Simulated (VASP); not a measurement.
# GeSb2Te4 (R-3m) in VASP: single point with PBE

Aim: the single point of GeSb2Te4 with PBE.

Program: VASP 6.6.1. These are calculated values, not measurements. Logs are shortened: lines on timing, memory, paths and dates and some standing lists are left out, and cuts for length are marked.

## Step 1: The cell of the first run

It takes space group R-3m (No. 166, trigonal). Conventional cell: a = 6.415 Å, b = 6.415 Å, c = 17.413 Å, α = 90.00°, β = 90.00°, γ = 120.00°. Ge (site symmetry -3m) has 6 Te at 3.44 Å and 6 Sb at 3.71 Å within 4.5 Å. Within 4.1 Å of Sb (site symmetry 3m) lie 4 Te at 3.11 to 3.27 Å and 3 Ge at 3.71 Å and 3 Sb at 3.73 Å. Te (site symmetry 2/m) has 6 Te at 3.21 Å and 2 Sb at 3.27 Å and 2 Ge at 3.44 Å within 4.2 Å. Te (site symmetry -3m) has 2 Sb at 3.11 Å and 6 Te at 3.21 Å within 4.1 Å.

The cell was generated, and may not be a known phase.

## Step 2: Single point, PBE

Contents of INCAR:

```
ALGO = Normal
EDIFF = 1E-6
ENCUT = 500
GGA = PE
GGA_COMPAT = False
ISIF = 2
ISMEAR = 0
LASPH = True
LCHARG = False
LREAL = False
LWAVE = False
NBANDS = 33
NELM = 120
PREC = Accurate
SIGMA = 0.2
```

Contents of KPOINTS:

```
k-points
0
Gamma
  3 3 3
```

Contents of POSCAR:

```
GeSb2Te4
1.0
    3.2076035516      1.8519107740      5.8042190732
   -3.2076035516      1.8519107740      5.8042190732
    0.0000000000     -3.7038215479      5.8042190732
Ge Sb Te
1 2 4
Direct
    0.0000000000      0.0000000000      0.0000000000
    0.6788563358      0.6788563358      0.6788563358
    0.3211436642      0.3211436642      0.3211436642
    0.0000000000      0.0000000000      0.5000000000
    0.5000000000      0.0000000000      0.0000000000
    0.0000000000      0.5000000000      0.0000000000
    0.5000000000      0.5000000000      0.5000000000
```

Potentials or basis: VASP PAW PBE potentials, release 64 (Ge_d, Sb, Te).

The run is started by

```sh
$ cat potpaw_PBE.64/Ge_d/POTCAR potpaw_PBE.64/Sb/POTCAR potpaw_PBE.64/Te/POTCAR > POTCAR
$ mpirun -np 1 vasp_std > vasp.out
```

OUTCAR:

```text
EDIFF = 1E-6
   ENCUT = 500
   GGA = PE
   ISIF = 2
   ISMEAR = 0
   LASPH = True
   LREAL = False
   NELM = 120
   PREC = Accurate

 ion  position               nearest neighbor table
   1  0.000  0.000  0.000-
   2  0.679  0.679  0.679-   7 3.11   6 3.27   5 3.27   4 3.27   3 3.73   3 3.73   3 3.73
   3  0.321  0.321  0.321-   7 3.11   6 3.27   5 3.27   4 3.27   2 3.73   2 3.73   2 3.73
   4  0.000  0.000  0.500-   5 3.21   6 3.21   6 3.21   5 3.21   7 3.21   7 3.21   2 3.27   3 3.27

   5  0.500  0.000  0.000-   4 3.21   7 3.21   7 3.21   4 3.21   6 3.21   6 3.21   2 3.27   3 3.27

   6  0.000  0.500  0.000-   4 3.21   7 3.21   4 3.21   7 3.21   5 3.21   5 3.21   2 3.27   3 3.27

   7  0.500  0.500  0.500-   2 3.11   3 3.11   5 3.21   6 3.21   5 3.21   6 3.21   4 3.21   4 3.21

  LATTYP: Found a trigonal (rhomboedric) cell.
 ALAT       =     6.8852925217
 COS(alpha) =     0.5659431893

  Lattice vectors:

 A1 = (   3.2076035516,   1.8519107740,   5.8042190732)
 A2 = (  -3.2076035516,   1.8519107740,   5.8042190732)
 A3 = (   0.0000000000,  -3.7038215479,   5.8042190732)

Analysis of symmetry for initial positions (statically):
=====================================================================
 Subroutine PRICEL returns:
 Original cell was already a primitive cell.

 Routine SETGRP: Setting up the symmetry group for a
 trigonal (rhombohedral) supercell.

 Subroutine GETGRP returns: Found 12 space group operations
 (whereof 12 operations were pure point group operations)
 out of a pool of 12 trial point group operations.

The static configuration has the point symmetry D_3d.

Analysis of symmetry for dynamics (positions and initial velocities):
=====================================================================
 Subroutine PRICEL returns:
 Original cell was already a primitive cell.

 Routine SETGRP: Setting up the symmetry group for a
 trigonal (rhombohedral) supercell.

 Subroutine GETGRP returns: Found 12 space group operations
 (whereof 12 operations were pure point group operations)
 out of a pool of 12 trial point group operations.

The dynamic configuration has the point symmetry D_3d.

 Subroutine INISYM returns: Found 12 space group operations
 (whereof 12 operations are pure point group operations),
 and found     1 'primitive' translations

----------------------------------------------------------------------------------------

                                     Primitive cell

  volume of cell :     206.8692

  direct lattice vectors                    reciprocal lattice vectors
     3.207603552  1.851910774  5.804219073     0.155879613  0.089997136  0.057429489
    -3.207603552  1.851910774  5.804219073    -0.155879613  0.089997136  0.057429489
     0.000000000 -3.703821548  5.804219073     0.000000000 -0.179994273  0.057429489

  length of vectors
     6.885292522  6.885292522  6.885292522     0.188934074  0.188934074  0.188934074

  position of ions in fractional coordinates (direct lattice)
     0.000000000  0.000000000  0.000000000
     0.678856336  0.678856336  0.678856336
     0.321143664  0.321143664  0.321143664
     0.000000000  0.000000000  0.500000000
     0.500000000  0.000000000  1.000000000
     0.000000000  0.500000000  1.000000000
     0.500000000  0.500000000  0.500000000

  ion indices of the primitive-cell ions
   primitive index   ion index
                 1           1
                 2           2
                 3           3
                 4           4
                 5           5
                 6           6
                 7           7

----------------------------------------------------------------------------------------

 KPOINTS: k-points

Automatic generation of k-mesh.
 Grid dimensions read from file:
 generate k-points for:    3    3    3

 Generating k-lattice:

  Cartesian coordinates                     Fractional coordinates (reciprocal lattice)
     0.051959871  0.029999045  0.019143163     0.333333333  0.000000000 -0.000000000
    -0.051959871  0.029999045  0.019143163     0.000000000  0.333333333 -0.000000000
     0.000000000 -0.059998091  0.019143163    -0.000000000 -0.000000000  0.333333333

  Length of vectors
     0.062978025  0.062978025  0.062978025

  Shift w.r.t. Gamma in fractional coordinates (k-lattice)
     0.000000000  0.000000000  0.000000000

 Subroutine IBZKPT returns following result:
 ===========================================

 Found      6 irreducible k-points:

 Following reciprocal coordinates:
            Coordinates               Weight
  0.000000  0.000000  0.000000      1.000000
  0.333333 -0.000000  0.000000      6.000000
  0.333333  0.333333  0.000000      6.000000
 -0.333333  0.333333  0.000000      6.000000
  0.333333  0.333333  0.333333      2.000000
 -0.333333  0.333333  0.333333      6.000000
   k-points           NKPTS =      6   k-points in BZ     NKDIM =      6   number of bands    NBANDS=     33
   number of dos      NEDOS =    301   number of ions     NIONS =      7
   total plane-waves  NPLWV = 125000
   dimension x,y,z NGX =    50 NGY =   50 NGZ =   50
   dimension x,y,z NGXF=   100 NGYF=  100 NGZF=  100
   ions per type =               1   2   4
   NGX,Y,Z   is equivalent  to a cutoff of  12.07, 12.07, 12.07 a.u.
   NGXF,Y,Z  is equivalent  to a cutoff of  24.15, 24.15, 24.15 a.u.
 SYSTEM =  unknown system
   PREC   = accura    normal or accurate (medium, high low for compatibility)
   ISTART =      0    job   : 0-new  1-cont  2-samecut
   ICHARG =      2    charge: 1-file 2-atom 10-const
   ISPIN  =      1    spin polarized calculation?
   LNONCOLLINEAR =      F non collinear calculations
   LSORBIT =      F    spin-orbit coupling
   LASPH  =      T    aspherical Exc in radial PAW
   ENCUT  =  500.0 eV  36.75 Ry    6.06 a.u.  12.55 12.55 12.55*2*pi/ulx,y,z
   NELM   =    120;   NELMIN=  2; NELMDL= -5     # of ELM steps
   EDIFF  = 0.1E-05   stopping-criterion for ELM
   LREAL  =      F    real-space projection
   EDIFFG = 0.1E-04   stopping-criterion for IOM
   NSW    =      0    number of steps for IOM
   IBRION =     -1    ionic relax: 0-MD 1-quasi-New 2-CG
   NFREE  =      0    steps in history (QN), initial steepest desc. (CG)
   ISIF   =      2    stress and relaxation
   ISYM   =      2    0-nonsym 1-usesym 2-fastsym
   POTIM  = 0.5000    time-step for ionic-motion
   TEBEG  =    0.0;   TEEND  =   0.0 temperature during run
   PSTRESS=    0.0 pullay stress
   NELECT =      48.0000    total number of electrons
   NUPDOWN=      -1.0000    fix difference up-down
   EMIN   =  10.00;   EMAX   =-10.00  energy-range for DOS
   EFERMI =   0.00;   METHOD = LEGACY
   ISMEAR =     0;   SIGMA  =   0.20  broadening in eV -4-tet -1-fermi 0-gaus
   EFERMI_NEDOS =   21; number of points for ismear=-14 and -15
   IALGO  =     38    algorithm
   IMIX   =      4    mixing-type and parameters
     AMIX     =   0.40;   BMIX     =  1.00
     AMIX_MAG =   1.60;   BMIX_MAG =  1.00
  volume/ion in A,a.u.               =      29.55       199.43
  Fermi-wavevector in a.u.,A,eV,Ry     =   1.005981  1.901029 13.769078  1.011999
  Thomas-Fermi vector in A             =   2.138695
   LORBIT       =      0    0 simple, 1 ext, 2 COOP (PROOUT), +10 PAW based schemes
   GGA     = PE    functional components
   LHFCALC =     F    Hartree Fock is set to
   AEXX    =    0.0000 exact exchange contribution
   IVDW    =     0    specifies the selected vdW correction
   LEPSILON=     F    determine dielectric tensor
   LRPA    =     F    only Hartree local field effects (RPA)
 non-spin polarized calculation
 Gauss-broadening in eV      SIGMA  =   0.20
  energy-cutoff  :      500.00
  volume of cell :      206.87
 maximum number of plane-waves:      5277
 NGX is ok and might be reduce to    50

 number of electron      47.9999996 magnetization

 Free energy of the ion-electron system (eV)
  ---------------------------------------------------
  ext. energy  EPLUGINS =         0.00000000
  ---------------------------------------------------
  free energy    TOTEN  =       -22.32737117 eV

  energy without entropy =      -22.19065883  energy(sigma->0) =      -22.25901500

 E-fermi :   6.9986     XC(G=0):  -9.7166

 val. band max:        6.9917452944   @ k =  -0.3333   0.3333   0.0000
 cond. band min:       7.0146165284   @ k =  -0.3333   0.3333   0.3333
 fundamental gap:      0.0228712341
 Fermi energy:         6.9986444164

 k-point     1 :       0.0000    0.0000    0.0000
  band No.  band energies     occupation
      1     -18.6264      2.00000
      2     -18.6207      2.00000
      3     -18.6207      2.00000
      4     -18.6031      2.00000
      5     -18.6031      2.00000
      6      -7.0309      2.00000
[... 25 lines left out ...]
     32      10.5469      0.00000
     33      10.5565      0.00000

 k-point     2 :       0.3333   -0.0000    0.0000
  band No.  band energies     occupation
      1     -18.6263      2.00000
      2     -18.6207      2.00000
      3     -18.6206      2.00000
      4     -18.6031      2.00000
      5     -18.6031      2.00000
      6      -6.5114      2.00000
[... 25 lines left out ...]
     32       9.5909      0.00000
     33       9.9499      0.00000

 k-point     3 :       0.3333    0.3333    0.0000
  band No.  band energies     occupation
      1     -18.6263      2.00000
      2     -18.6207      2.00000
      3     -18.6206      2.00000
      4     -18.6031      2.00000
      5     -18.6031      2.00000
      6      -6.4619      2.00000
[... 25 lines left out ...]
     32       9.5655      0.00000
     33       9.7888      0.00000

 k-point     4 :      -0.3333    0.3333    0.0000
  band No.  band energies     occupation
      1     -18.6263      2.00000
      2     -18.6206      2.00000
      3     -18.6206      2.00000
      4     -18.6031      2.00000
      5     -18.6031      2.00000
      6      -5.5719      2.00000
[... 25 lines left out ...]
     32       9.3115      0.00000
     33      10.1918      0.00000

 k-point     5 :       0.3333    0.3333    0.3333
  band No.  band energies     occupation
      1     -18.6264      2.00000
      2     -18.6206      2.00000
      3     -18.6206      2.00000
      4     -18.6031      2.00000
      5     -18.6031      2.00000
      6      -6.9020      2.00000
[... 25 lines left out ...]
     32      10.4359      0.00000
     33      10.4361      0.00000

 k-point     6 :      -0.3333    0.3333    0.3333
  band No.  band energies     occupation
      1     -18.6263      2.00000
      2     -18.6206      2.00000
      3     -18.6206      2.00000
      4     -18.6031      2.00000
      5     -18.6031      2.00000
      6      -6.3579      2.00000
[... 25 lines left out ...]
     32       9.5033      0.00000
     33      10.8613      0.00000

------------------------ aborting loop because EDIFF is reached ----------------------------------------

  FORCE on cell =-STRESS in cart. coord.  units (eV):
  Direction    XX          YY          ZZ          XY          YZ          ZX
  --------------------------------------------------------------------------------------
  -------------------------------------------------------------------------------------
  Total        0.2390044      0.2390044     -0.7440510     -0.0000000     -0.0000000      0.0000000
  in kB        1.8510607      1.8510607     -5.7625868     -0.0000000     -0.0000000      0.0000000
  external PRESSURE =      -0.6868218 kB  Pullay stress =       0.0000000 kB

 VOLUME and BASIS-vectors are now :
 -----------------------------------------------------------------------------
  energy-cutoff  :      500.00
  volume of cell :      206.87
      direct lattice vectors                 reciprocal lattice vectors
     3.207603552  1.851910774  5.804219073     0.155879613  0.089997136  0.057429489
    -3.207603552  1.851910774  5.804219073    -0.155879613  0.089997136  0.057429489
     0.000000000 -3.703821548  5.804219073     0.000000000 -0.179994273  0.057429489

 POSITION                                       TOTAL-FORCE (eV/Angst)
 -----------------------------------------------------------------------------------
      0.00000      0.00000      0.00000        -0.000000      0.000000      0.000000
      0.00000      0.00000     11.82069        -0.000000      0.000000      0.017928
      0.00000      0.00000      5.59196        -0.000000     -0.000000     -0.017928
      0.00000     -1.85191      2.90211        -0.000000      0.000000     -0.000000
      1.60380      0.92596      2.90211         0.000000      0.000000     -0.000000
     -1.60380      0.92596      2.90211         0.000000      0.000000      0.000000
      0.00000      0.00000      8.70633         0.000000      0.000000     -0.000000
 -----------------------------------------------------------------------------------
    total drift:                               -0.000000      0.000000      0.000000

  FREE ENERGIE OF THE ION-ELECTRON SYSTEM (eV)
  ---------------------------------------------------
  free  energy   TOTEN  =       -22.3273711741 eV

  energy  without entropy=      -22.1906588272  energy(sigma->0) =      -22.25901500
```

Run time: 1.8 min. Hardware: 1 thread of Intel Xeon 8481C, shared host; peak memory 0.37 GiB.

What came out:

- Free energy: -22.3274 eV
- Pressure: -0.1 GPa
- Largest force: 0.018 eV/Å
- Band gap on the k mesh: zero (bands 24 and 25 overlap by 0.36 eV)

Forces on the atoms (eV/Å):
```
Ge   0.000  0.000  0.000
Sb   0.000  0.000  0.018
Sb   0.000  0.000 -0.018
Te   0.000  0.000  0.000
Te   0.000  0.000  0.000
Te   0.000  0.000  0.000
Te   0.000  0.000  0.000
```

Stress tensor (GPa, compression positive):
```
 0.19  0.00  0.00
 0.00  0.19  0.00
 0.00  0.00 -0.58
```

Caveat: the k points lie up to 0.40 Å⁻¹ apart; spin-orbit coupling is left out, which moves the levels of the heavy elements.

The gap in the log of VASP goes by the Fermi energy; the results here count the filled bands.